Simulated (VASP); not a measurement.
# Si16C16F (a cell with a defect) in VASP: single point with PBE

Aim: the single point of Si16C16F (a cell with a defect) with PBE.

Program: VASP 6.6.1. These are calculated values, not measurements. Logs are shortened: lines on timing, memory, paths and dates and some standing lists are left out, and cuts for length are marked.

### Step 1. The cell of the first run

The cell holds a defect, 33 atoms: a = 6.188 Å, b = 6.188 Å, c = 10.129 Å, α = 90.00°, β = 90.00°, γ = 120.00°.

### Step 2. Single point, PBE

INCAR reads:

```
PREC = Accurate ; ENCUT = 520
EDIFF = 1E-6 ; ISMEAR = -1
SIGMA = 0.01 ; LREAL = Auto
LASPH = T ; NELM = 120
ALGO = Normal ; ISIF = 2
LWAVE = F ; LCHARG = F
GGA = PE ; NBANDS = 90
NELECT = 136.0 ; GGA_COMPAT = F
```

KPOINTS reads:

```
Automatic mesh
0
Gamma
  1 1 1
  0.25 0.25 0.25
```

POSCAR reads:

```
Si16C16F
1.0
    6.1879230300      0.0000000600      0.0000000000
   -3.0939615600      5.3588985100      0.0000000000
    0.0000000000      0.0000000000     10.1287833600
Si C F
16 16 1
Direct
    0.3353907398      0.1655803219      0.9417397543
    0.1665297591      0.3352900045      0.4358003009
    0.0021597078     -0.0000529744      0.6868166533
    0.0020987004      0.0024405697      0.1877779228
    0.3374243627      0.6668436333      0.9369179562
    0.1661098663      0.8351358266      0.4357547106
    0.0014728433      0.4998200087      0.6790464901
   -0.0006365331      0.5008804370      0.1851002469
    0.8340615064      0.1630282000      0.9368693595
    0.6666317910      0.3350836583      0.4357121892
    0.5010187145     -0.0003137957      0.6864084144
    0.4982249282      0.0019401601      0.1878835454
    0.8339531854      0.6672328638      0.9375477540
    0.6664631161      0.8351053297      0.4368426485
    0.5013003645      0.4987811691      0.6868485746
    0.4982899992      0.4984184580      0.1878520915
    0.3358802510      0.1652451260      0.7508590538
    0.1652806154      0.3359738238      0.2507623906
    0.0014460363      0.0017520532      0.4995064782
    0.0125899098      0.0055531891      0.0064074758
    0.3229350679      0.6585231471      0.7435120558
    0.1646685502      0.8344973462      0.2507645993
    0.0007563213      0.5013708622      0.4948066968
    0.0009331920      0.4996069440      0.0002644130
    0.8424786124      0.1780571981      0.7433649259
    0.6660681797      0.3353389517      0.2508618641
    0.5000568797      0.0015111377      0.4990974489
    0.4962958121      0.0043786893      0.0056734663
    0.8414443558      0.6597014852      0.7443122285
    0.6653887887      0.8352219073      0.2501738839
    0.5002898447      0.5000723305      0.4994755563
    0.4956327075      0.4889889287      0.0062678003
   -0.3305913657     -0.1673158715      0.8701406091
```

Potentials or basis: VASP PAW PBE potentials, release 64 (Si, C, F).

The run is started by

```console
$ cat potpaw_PBE.64/Si/POTCAR potpaw_PBE.64/C/POTCAR potpaw_PBE.64/F/POTCAR > POTCAR
$ mpirun -np 1 vasp_std > vasp.out
```

OUTCAR:

```text
PREC = Accurate
   ENCUT = 520
   EDIFF = 1E-6
   ISMEAR = -1
   LREAL = Auto
   LASPH = T
   NELM = 120
   ISIF = 2
   GGA = PE
   NELECT = 136.0

 ion  position               nearest neighbor table
   1  0.335  0.166  0.942-  28 1.84  20 1.85  32 1.85  17 1.93  12 3.05  16 3.07   4 3.07   5 3.09
                            13 3.09   9 3.09   9 3.09  13 3.09   5 3.10  11 3.14  15 3.14   3 3.14
   2  0.167  0.335  0.436-  18 1.87  23 1.88  19 1.90  31 1.90   7 3.03  16 3.08   4 3.08  10 3.09
                            14 3.09   6 3.09   6 3.09  14 3.09  10 3.10   8 3.10  15 3.11   3 3.11
   3  0.002  1.000  0.687-  19 1.90  25 1.90  17 1.90  29 1.91  15 3.09  11 3.09   9 3.09   7 3.09
                             6 3.09   7 3.10  11 3.10  15 3.10  13 3.10  14 3.11   2 3.11   1 3.14
   4  0.002  0.002  0.188-  20 1.84  22 1.88  18 1.90  30 1.91   1 3.07  16 3.07  12 3.07   6 3.08
                             2 3.08   9 3.09   8 3.09   8 3.10  14 3.10  13 3.11  12 3.12  16 3.12
   5  0.337  0.667  0.937-  33 1.90  24 1.91  32 1.93  28 1.94  21 1.96  13 3.07   9 3.07   1 3.09
                            16 3.09  15 3.10   1 3.10   8 3.10  11 3.10  12 3.11   9 3.12  13 3.12
   6  0.166  0.835  0.436-  22 1.87  23 1.89  19 1.89  27 1.90   7 3.05   4 3.08  12 3.08  14 3.09
                            10 3.09   2 3.09   3 3.09   2 3.09  10 3.10  14 3.10   8 3.11  11 3.11
   7  0.001  0.500  0.679-  29 1.84  21 1.84  25 1.84  23 1.87   2 3.03  10 3.05   6 3.05  15 3.09
                            11 3.09   3 3.09   3 3.10  11 3.10  15 3.10
   8  0.999  0.501  0.185-  24 1.87  18 1.89  26 1.91  22 1.91  13 3.07   4 3.09  16 3.09  12 3.09
                            12 3.09  16 3.10   4 3.10   9 3.10   5 3.10  10 3.10   2 3.10   6 3.11
   9  0.834  0.163  0.937-  33 1.89  24 1.91  20 1.93  28 1.94  25 1.96  13 3.07   5 3.07   4 3.09
                             3 3.09   1 3.09   1 3.09   8 3.10  11 3.10  12 3.12   5 3.12  13 3.12
  10  0.667  0.335  0.436-  26 1.87  23 1.89  31 1.89  27 1.90   7 3.05  16 3.08  12 3.08   6 3.09
                             2 3.09  14 3.09  14 3.09  15 3.10   2 3.10   6 3.10   8 3.10  11 3.11
  11  0.501  1.000  0.686-  17 1.89  27 1.90  21 1.92  25 1.92  14 3.09  15 3.09   3 3.09   7 3.09
                             7 3.10   3 3.10  15 3.10   5 3.10   9 3.10   6 3.11  10 3.11   1 3.14
  12  0.498  0.002  0.188-  28 1.85  26 1.90  30 1.90  22 1.90   1 3.05   4 3.07  16 3.07   6 3.08
                            10 3.08   8 3.09   8 3.09  14 3.10   5 3.11   9 3.12  16 3.12   4 3.12
  13  0.834  0.667  0.938-  33 1.90  24 1.90  32 1.94  20 1.94  29 1.96   9 3.07   5 3.07   8 3.07
                             1 3.09   1 3.09  15 3.10   3 3.10   4 3.11  16 3.11   5 3.12   9 3.12
  14  0.666  0.835  0.437-  30 1.89  27 1.89  19 1.90  31 1.90  11 3.09   6 3.09   2 3.09  10 3.09
                            10 3.09   2 3.09  12 3.10   6 3.10   4 3.10  16 3.10   3 3.11  15 3.11
  15  0.501  0.499  0.687-  31 1.90  17 1.90  21 1.90  29 1.91  11 3.09   3 3.09   7 3.09  10 3.10
                             5 3.10   7 3.10   3 3.10  11 3.10  13 3.10  14 3.11   2 3.11   1 3.14
  16  0.498  0.498  0.188-  32 1.84  26 1.88  18 1.90  30 1.91   1 3.07   4 3.07  12 3.07  10 3.08
                             2 3.08   8 3.09   5 3.09   8 3.10  14 3.10  13 3.11  12 3.12   4 3.12
  17  0.336  0.165  0.751-  11 1.89  15 1.90   3 1.90   1 1.93
  18  0.165  0.336  0.251-   2 1.87   8 1.89  16 1.90   4 1.90
  19  0.001  0.002  0.500-   6 1.89   3 1.90   2 1.90  14 1.90
  20  0.013  0.006  0.006-   4 1.84   1 1.85   9 1.93  13 1.94
  21  0.323  0.659  0.744-   7 1.84  15 1.90  11 1.92   5 1.96
  22  0.165  0.834  0.251-   6 1.87   4 1.88  12 1.90   8 1.91
[... 8 lines left out ...]
  31  0.500  0.500  0.499-  10 1.89  15 1.90   2 1.90  14 1.90
  32  0.496  0.489  0.006-  16 1.84   1 1.85   5 1.93  13 1.94
  33  0.669  0.833  0.870-   9 1.89  13 1.90   5 1.90

  LATTYP: Found a hexagonal cell.
 ALAT       =     6.1879230300
 C/A-ratio  =     1.6368631786

  Lattice vectors:

 A1 = (   6.1879230300,   0.0000000600,   0.0000000000)
 A2 = (  -3.0939615600,   5.3588985100,   0.0000000000)
 A3 = (   0.0000000000,   0.0000000000,  10.1287833600)

Analysis of symmetry for initial positions (statically):
=====================================================================
 Subroutine PRICEL returns:
 Original cell was already a primitive cell.

 Routine SETGRP: Setting up the symmetry group for a
 hexagonal supercell.

 Subroutine GETGRP returns: Found  1 space group operations
 (whereof  1 operations were pure point group operations)
 out of a pool of 24 trial point group operations.

The static configuration has the point symmetry C_1 .

Analysis of symmetry for dynamics (positions and initial velocities):
=====================================================================
 Subroutine PRICEL returns:
 Original cell was already a primitive cell.

 Routine SETGRP: Setting up the symmetry group for a
 hexagonal supercell.

 Subroutine GETGRP returns: Found  1 space group operations
 (whereof  1 operations were pure point group operations)
[... 107 lines left out ...]

  Length of vectors
     0.186605511  0.186605511  0.098728541

  Shift w.r.t. Gamma in fractional coordinates (k-lattice)
     0.250000000  0.250000000  0.250000000

 Subroutine IBZKPT returns following result:
 ===========================================

 Found      6 irreducible k-points:

 Following reciprocal coordinates:
            Coordinates               Weight
  0.250000  0.250000  0.250000      2.000000
 -0.250000  0.500000  0.250000      2.000000
  0.500000  0.250000  0.250000      2.000000
 -0.250000 -0.250000  0.250000      2.000000
  0.250000  0.500000  0.250000      2.000000
  0.500000 -0.250000  0.250000      2.000000
   k-points           NKPTS =      6   k-points in BZ     NKDIM =      6   number of bands    NBANDS=     90
   number of dos      NEDOS =    301   number of ions     NIONS =     33
   total plane-waves  NPLWV = 184320
   dimension x,y,z NGX =    48 NGY =   48 NGZ =   80
   dimension x,y,z NGXF=    96 NGYF=   96 NGZF=  160
   ions per type =              16  16   1
   NGX,Y,Z   is equivalent  to a cutoff of  12.90, 12.90, 13.13 a.u.
   NGXF,Y,Z  is equivalent  to a cutoff of  25.79, 25.79, 26.26 a.u.
 SYSTEM =  unknown system
   PREC   = accura    normal or accurate (medium, high low for compatibility)
   ISTART =      0    job   : 0-new  1-cont  2-samecut
   ICHARG =      2    charge: 1-file 2-atom 10-const
   ISPIN  =      1    spin polarized calculation?
   LNONCOLLINEAR =      F non collinear calculations
   LSORBIT =      F    spin-orbit coupling
   LASPH  =      T    aspherical Exc in radial PAW
   ENCUT  =  520.0 eV  38.22 Ry    6.18 a.u.  11.51 11.51 18.83*2*pi/ulx,y,z
   NELM   =    120;   NELMIN=  2; NELMDL= -5     # of ELM steps
   EDIFF  = 0.1E-05   stopping-criterion for ELM
   LREAL  =      T    real-space projection
   EDIFFG = 0.1E-04   stopping-criterion for IOM
   NSW    =      0    number of steps for IOM
   IBRION =     -1    ionic relax: 0-MD 1-quasi-New 2-CG
   NFREE  =      0    steps in history (QN), initial steepest desc. (CG)
   ISIF   =      2    stress and relaxation
   ISYM   =      2    0-nonsym 1-usesym 2-fastsym
   POTIM  = 0.5000    time-step for ionic-motion
   TEBEG  =    0.0;   TEEND  =   0.0 temperature during run
   PSTRESS=    0.0 pullay stress
   NELECT =     136.0000    total number of electrons
   NUPDOWN=      -1.0000    fix difference up-down
   EMIN   =  10.00;   EMAX   =-10.00  energy-range for DOS
   EFERMI =   0.00;   METHOD = LEGACY
   ISMEAR =    -1;   SIGMA  =   0.01  broadening in eV -4-tet -1-fermi 0-gaus
   EFERMI_NEDOS =   21; number of points for ismear=-14 and -15
   IALGO  =     38    algorithm
   IMIX   =      4    mixing-type and parameters
     AMIX     =   0.40;   BMIX     =  1.00
     AMIX_MAG =   1.60;   BMIX_MAG =  1.00
  volume/ion in A,a.u.               =      10.18        68.68
  Fermi-wavevector in a.u.,A,eV,Ry     =   1.211142  2.288727 19.957924  1.466866
  Thomas-Fermi vector in A             =   2.346667
   LORBIT       =      0    0 simple, 1 ext, 2 COOP (PROOUT), +10 PAW based schemes
   GGA     = PE    functional components
   LHFCALC =     F    Hartree Fock is set to
   AEXX    =    0.0000 exact exchange contribution
   IVDW    =     0    specifies the selected vdW correction
   LEPSILON=     F    determine dielectric tensor
   LRPA    =     F    only Hartree local field effects (RPA)
 non-spin polarized calculation
  energy-cutoff  :      520.00
  volume of cell :      335.88
 maximum number of plane-waves:      9024
 NGX is ok and might be reduce to    48

 number of electron     136.0000003 magnetization

 Free energy of the ion-electron system (eV)
  ---------------------------------------------------
  ext. energy  EPLUGINS =         0.00000000
  ---------------------------------------------------
  free energy    TOTEN  =      -238.31564802 eV

  energy without entropy =     -238.31564802  energy(sigma->0) =     -238.31564802

 E-fermi :   7.9947     XC(G=0): -11.4558

 val. band max:        7.6619510966   @ k =  -0.2500   0.5000   0.2500
 cond. band min:      11.6821360104   @ k =  -0.2500   0.5000   0.2500
 fundamental gap:      4.0201849138
 Fermi energy:         7.9946948731

 k-point     1 :       0.2500    0.2500    0.2500
  band No.  band energies     occupation
      1     -17.2016      2.00000
      2      -6.4280      2.00000
      3      -5.7793      2.00000
      4      -5.4989      2.00000
      5      -5.3553      2.00000
      6      -4.9262      2.00000
[... 487 lines left out ...]
     79      13.7264      0.00000
     80      13.8677      0.00000
 [bands above 80 left out]

------------------------ aborting loop because EDIFF is reached ----------------------------------------

  FORCE on cell =-STRESS in cart. coord.  units (eV):
  Direction    XX          YY          ZZ          XY          YZ          ZX
  --------------------------------------------------------------------------------------
  -------------------------------------------------------------------------------------
  Total       17.3438852     16.0281641     31.2268669     -1.1903365      0.0079569     -0.1423928
  in kB       82.7330913     76.4568924    148.9571228     -5.6780947      0.0379557     -0.6792361
  external PRESSURE =     102.7157022 kB  Pullay stress =       0.0000000 kB

 VOLUME and BASIS-vectors are now :
 -----------------------------------------------------------------------------
  energy-cutoff  :      520.00
  volume of cell :      335.88
      direct lattice vectors                 reciprocal lattice vectors
     6.187923030  0.000000060  0.000000000     0.161605112  0.093302757  0.000000000
    -3.093961560  5.358898510  0.000000000    -0.000000002  0.186605511  0.000000000
     0.000000000  0.000000000 10.128783360     0.000000000  0.000000000  0.098728541

 POSITION                                       TOTAL-FORCE (eV/Angst)
 -----------------------------------------------------------------------------------
      1.56307      0.88733      9.53868        -0.089940      0.085834     -0.002212
     -0.00690      1.79679      4.41413         0.115337     -0.061211     -0.010617
     -3.08043      5.35861      6.95662         0.109889     -0.040576     -0.022616
      0.00544      0.01308      1.90196        -0.090316      0.079852      0.043730
      0.02477      3.57355      9.48984        -0.083800      0.002877      0.016757
     -1.55600      4.47541      4.41367         0.121826     -0.062557     -0.021706
[... 25 lines left out ...]
      1.55402      2.62044      0.06349         0.049102     -0.030477     -0.045391
      1.56596      4.46227      8.81347        -0.089021      0.014780     -0.025222
 -----------------------------------------------------------------------------------
    total drift:                               -0.000762     -0.010930      0.007133

  FREE ENERGIE OF THE ION-ELECTRON SYSTEM (eV)
  ---------------------------------------------------
  free  energy   TOTEN  =      -238.3156480215 eV

  energy  without entropy=     -238.3156480215  energy(sigma->0) =     -238.31564802
```

It took 7.1 min on 1 thread of Intel Xeon 8481C, shared host; peak memory 0.47 GiB.

Results:

```
Free energy   : -238.3156 eV
Largest force : 0.219 eV/Å
```

Forces in eV/Å, atoms in the order of the input:
```
Si  -0.090  0.086 -0.002
Si   0.115 -0.061 -0.011
Si   0.110 -0.041 -0.023
Si  -0.090  0.080  0.044
Si  -0.084  0.003  0.017
Si   0.122 -0.063 -0.022
Si   0.065 -0.059 -0.008
Si  -0.069  0.065 -0.006
Si  -0.064  0.090  0.013
Si   0.103 -0.049  0.010
Si   0.126 -0.046  0.020
Si  -0.096  0.058 -0.052
Si  -0.061  0.027 -0.020
Si   0.110 -0.075 -0.003
Si   0.077 -0.053 -0.027
Si  -0.087  0.064  0.009
C   -0.162  0.081 -0.001
C    0.138 -0.116  0.036
C   -0.075  0.018 -0.018
C    0.002 -0.045 -0.071
C   -0.100  0.160  0.045
C    0.185 -0.091  0.011
C   -0.112  0.036  0.028
C    0.065 -0.035  0.016
C   -0.208  0.048  0.049
C    0.148 -0.080 -0.019
C   -0.089  0.024  0.033
C    0.029 -0.005  0.097
C   -0.050  0.035 -0.075
C    0.165 -0.088  0.007
C   -0.084  0.046 -0.006
C    0.049 -0.030 -0.045
F   -0.089  0.015 -0.025
```

Caveat: the k points lie up to 0.59 Å⁻¹ apart; the cell carries a net charge on a neutralising background, which shifts energy and pressure; the cell is charged against a uniform background, so pressure and absolute levels hang on convention.
